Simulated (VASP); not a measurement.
Runs of VASP 6.6.1 on TePt (zincblende type). The structure is that of space group F-43m (No. 216), or close to it. The cells are those of the table. 

```tsv
task	cell	cutoff (eV)	gap on the mesh (eV)	pressure (GPa)
electric field gradients	a = 4.348 Å, angles 60.0°, 2 atoms	400	none	(a)
single point	a = 4.178 Å, angles 60.0°, 2 atoms	500	none	5.8
electric field gradients	a = 4.178 Å, angles 60.0°, 2 atoms	400	none	5.8
single point	a = 4.236 Å, angles 60.0°, 2 atoms	500	none	1.5
```

Alike in all rows: level PBE; potentials or basis VASP PAW PBE potentials, release 64 (Pt, Te); no spin polarisation; k mesh 9 × 9 × 9; smearing fermi-dirac 0.05 eV.

Task: Estimate the missing entries.

Result: (a) -4.4.

Caveats: spin-orbit coupling is left out, which moves the levels of the heavy elements; the cell stands under pressure (at least some runs); the cell stands under tension (at least some runs).

A k mesh can miss the band edges, and the runs leave out spin-orbit coupling on Pt, Te.

A gap of «none» marks levels without a gap at the run's occupations.

Run times: 4 timed runs behind this (inputs of 2 atoms) took 11 to 30 s of wall time each, on one MPI rank of Intel Xeon (Emerald Rapids) or Intel Xeon 8481C. Launch command: `mpirun -np 1 vasp_std > vasp.out`. The hosts were shared with other jobs, which can slow a run.
